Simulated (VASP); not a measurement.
# TiSi (Amm2) in VASP: vibrations by perturbation theory with PBEsol

Aim: the vibrations by perturbation theory of TiSi with PBEsol.

Everything below comes from runs of VASP 6.6.1. Logs are shortened: lines on timing, memory, paths and dates and some standing lists are left out, and cuts for length are marked.

## Step 1: The cell of the first run

It takes space group Amm2 (No. 38, orthorhombic). The conventional cell has a = 3.799 Å, b = 3.613 Å, c = 4.279 Å, α = 90.00°, β = 90.00°, γ = 90.00°. Within 3.5 Å of Ti (site symmetry mm2) lie 8 Si at 2.62 to 2.90 Å and 4 Ti at 2.80 Å. Within 3.5 Å of Si (site symmetry mm2) lie 8 Ti at 2.62 to 2.90 Å and 4 Si at 2.80 Å.

## Step 2: Vibrations by perturbation theory, PBEsol

Contents of INCAR:

```
SYSTEM = TiSi
PREC     = Accurate       ! precision mode
ENCUT    = 500            ! plane-wave cutoff, eV
EDIFF    = 1E-8           ! SCF threshold, eV
ISMEAR   = 1              ! smearing method
SIGMA    = 0.05           ! smearing width, eV
LREAL    = .False.        ! projectors in reciprocal space
LASPH    = .True.         ! aspherical terms in the spheres
NELM     = 120            ! most SCF steps
ALGO     = Normal         ! electronic algorithm
ISIF     = 2              ! what is computed and relaxed
LWAVE    = .False.        ! write WAVECAR
LCHARG   = .True.         ! write CHGCAR
GGA      = PS             ! functional
IBRION   = 8              ! ionic algorithm
NSW      = 1              ! ionic steps
GGA_COMPAT= .False.
```

Contents of KPOINTS:

```
Automatic mesh
0
Gamma
  4 5 5
  0 0 0
```

Contents of POSCAR:

```
TiSi
1.0
    3.7989490000      0.0000000000      0.0000000000
    0.0000000000      1.8066970000      2.1394810000
    0.0000000000     -1.8066970000      2.1394810000
Ti Si
1 1
Direct
    0.0000000000      0.0448360000      0.0448360000
    0.5000000000      0.5566640000      0.5566640000
```

Potentials or basis: VASP PAW PBE potentials, release 64 (Ti_sv, Si).

Command:

```console
$ cat potpaw_PBE.64/Ti_sv/POTCAR potpaw_PBE.64/Si/POTCAR > POTCAR
$ mpirun -np 1 vasp_std > vasp.out
```

OUTCAR:

```text
SYSTEM = TiSi
   PREC = Accurate
   ENCUT = 500
   EDIFF = 1E-8
   ISMEAR = 1
   LREAL = .False.
   LASPH = .True.
   NELM = 120
   ISIF = 2
   GGA = PS
   IBRION = 8
   NSW = 1

 ion  position               nearest neighbor table
   1  0.000  0.045  0.045-   2 2.62   2 2.62   2 2.62   2 2.62   2 2.82   2 2.82   2 2.90   2 2.90

   2  0.500  0.557  0.557-   1 2.62   1 2.62   1 2.62   1 2.62   1 2.82   1 2.82   1 2.90   1 2.90

  LATTYP: Found a base centered orthorhombic cell.
 ALAT       =     3.6133940000
 B/A-ratio  =     1.1841946934
 C/A-ratio  =     1.0513519976

  Lattice vectors:

 A1 = (   0.0000000000,   1.8066970000,  -2.1394810000)
 A2 = (   0.0000000000,   1.8066970000,   2.1394810000)
 A3 = (   3.7989490000,   0.0000000000,   0.0000000000)

Analysis of symmetry for initial positions (statically):
=====================================================================
 Subroutine PRICEL returns:
 Original cell was already a primitive cell.

 Routine SETGRP: Setting up the symmetry group for a
 base centered orthorhombic supercell.

 Subroutine GETGRP returns: Found  4 space group operations
 (whereof  4 operations were pure point group operations)
 out of a pool of  8 trial point group operations.

The static configuration has the point symmetry C_2v.

Analysis of symmetry for dynamics (positions and initial velocities):
=====================================================================
 Subroutine PRICEL returns:
 Original cell was already a primitive cell.

 Routine SETGRP: Setting up the symmetry group for a
 base centered orthorhombic supercell.

 Subroutine GETGRP returns: Found  4 space group operations
 (whereof  4 operations were pure point group operations)
 out of a pool of  8 trial point group operations.

The dynamic configuration has the point symmetry C_2v.
[... 530 lines left out ...]
 -----------------------------------------------------------------------------
  energy-cutoff  :      500.00
  volume of cell :       29.37
      direct lattice vectors                 reciprocal lattice vectors
     3.798949000  0.000000000  0.000000000     0.263230699  0.000000000  0.000000000
     0.000000000  1.806697000  2.139481000     0.000000000  0.276748121  0.233701538
     0.000000000 -1.806697000  2.139481000     0.000000000 -0.276748121  0.233701538

 POSITION                                       TOTAL-FORCE (eV/Angst)
 -----------------------------------------------------------------------------------
      0.00000      0.00000      0.19185         0.000000      0.000000      0.022227
      1.89947      0.00000      2.38194         0.000000      0.000000     -0.022227
 -----------------------------------------------------------------------------------
    total drift:                               -0.000000     -0.000000      0.000113

  FREE ENERGIE OF THE ION-ELECTRON SYSTEM (eV)
  ---------------------------------------------------
  free  energy   TOTEN  =       -15.2393569346 eV

  energy  without entropy=      -15.2378528853  energy(sigma->0) =      -15.23885558

[... ionic steps 2 to 3 ...]

--------------------------------------- Ionic step        4  -------------------------------------------

------------------------ aborting loop because EDIFF is reached ----------------------------------------

--------------------------------------- Ionic step        5  -------------------------------------------
[... 13 lines left out ...]
------------------------ aborting loop because EDIFF is reached ----------------------------------------

--------------------------------------- Ionic step        9  -------------------------------------------

 Free energy of the ion-electron system (eV)
  ---------------------------------------------------
  ---------------------------------------------------
  free energy    TOTEN  =        -0.01099437 eV

  energy without entropy =       -0.01099503

------------------------ aborting loop because EDIFF is reached ----------------------------------------

 INTERNAL STRAIN TENSOR  FOR ION    2  DIRECTION 3   (eV/Angst):
 -----------------------------------------------------------------------------
    -1.70806  0.00000  0.00000
     0.00000  2.03148  0.00000
     0.00000  0.00000 -4.64991

 INTERNAL STRAIN TENSOR FOR ION    2 for displacements in x,y,z  (eV/Angst):
          X           Y           Z          XY          YZ          ZX
  --------------------------------------------------------------------------------
  x     0.00000     0.00000     0.00000     0.00000     0.00000     4.74014
  y     0.00000     0.00000     0.00000     0.00000    -0.41808     0.00000
  z    -1.70806     2.03148    -4.64991     0.00000     0.00000     0.00000

 SECOND DERIVATIVES (NOT SYMMETRIZED)
 ------------------------------------
               1X          1Y          1Z          2X          2Y          2Z
  1X    -6.028664    0.000000    0.000000    6.028664    0.000000    0.000000
  1Y     0.000000   -5.466272    0.000000    0.000000    5.466272    0.000000
  1Z     0.000000    0.000000    0.145374    0.000000    0.000000   -0.145374
  2X     6.009838    0.000000    0.000000   -6.009838    0.000000    0.000000
  2Y     0.000000    5.465273    0.000000    0.000000   -5.465273    0.000000
  2Z     0.000000    0.000000   -0.146871    0.000000    0.000000    0.146871

 Eigenvectors and eigenvalues of the dynamical matrix
 ----------------------------------------------------

   1 f  =    9.114357 THz    57.267195 2PiTHz  304.022231 cm-1    37.693936 meV
             X         Y         Z           dx          dy          dz
      0.000000  0.000000  0.191852    -0.608637   -0.000000    0.000000
      1.899474  0.000000  2.381944     0.793449    0.000000    0.000000
[... 21 lines left out ...]
   6 f/i=    1.421321 THz     8.930423 2PiTHz   47.410166 cm-1     5.878109 meV
             X         Y         Z           dx          dy          dz
      0.000000  0.000000  0.191852    -0.000000    0.000000   -0.606076
      1.899474  0.000000  2.381944    -0.000000    0.000000    0.795407

--------------------------------------------------------------------------------------------------------

 ELASTIC MODULI CONTR FROM IONIC RELAXATION (kBar)
 Direction    XX          YY          ZZ          XY          YZ          ZX
 --------------------------------------------------------------------------------
 XX          -0.0000      0.0000     -0.0000      0.0000     -0.0000      0.0000
 YY           0.0000     -0.0000      0.0000      0.0000      0.0000      0.0000
 ZZ          -0.0000      0.0000     -0.0000      0.0000     -0.0000      0.0000
 XY           0.0000      0.0000      0.0000      0.0000      0.0000      0.0000
 YZ          -0.0000      0.0000     -0.0000      0.0000     -1.7082      0.0000
 ZX           0.0000      0.0000      0.0000      0.0000      0.0000   -205.1637
 --------------------------------------------------------------------------------
```

OSZICAR:

```text
N       E                     dE             d eps       ncg     rms          rms(c)
DAV:   1     0.927735714047E+02    0.92774E+02   -0.75524E+03   648   0.142E+03
DAV:   2    -0.940928746238E+01   -0.10218E+03   -0.98630E+02   656   0.343E+02
DAV:   3    -0.167472200936E+02   -0.73379E+01   -0.70853E+01  1116   0.797E+01
DAV:   4    -0.169803995486E+02   -0.23318E+00   -0.23221E+00   764   0.132E+01
DAV:   5    -0.169905542564E+02   -0.10155E-01   -0.10150E-01  1008   0.246E+00    0.117E+01
[... 140 lines left out ...]
RMM:  11    -0.109943493847E-01   -0.13835E-06    0.74349E-08  1504   0.323E-04    0.220E-05
RMM:  12    -0.109943583852E-01   -0.90005E-08    0.27104E-07  1532   0.158E-04    0.113E-05
RMM:  13    -0.109943949772E-01   -0.36592E-07    0.20683E-08  1430   0.998E-05    0.733E-06
RMM:  14    -0.109943797987E-01    0.15179E-07    0.77367E-08  1451   0.536E-05    0.175E-06
RMM:  15    -0.109943736523E-01    0.61464E-08   -0.27702E-10  1559   0.320E-05    0.265E-06
 Linear response finished
```

Wall time 2.2 min (1 thread of Intel Xeon Platinum 8375C at 2.90GHz (Ice Lake), shared host); peak memory 0.19 GiB.

Results:

| Property | Result |
| --- | --- |
| Highest phonon frequency at Γ, LO-TO splitting left out | 304 cm⁻¹ |
| Most unstable mode | 47i cm⁻¹ |

Phonon frequencies in cm⁻¹ (negative: imaginary):
```csv
q point,frequencies
"(0.000, 0.000, 0.000)",-47 0 0 0 290 304
```

Caveat: the k points lie up to 0.46 Å⁻¹ apart; the cell wasn't relaxed at this level first, which shifts response properties; some modes are imaginary.
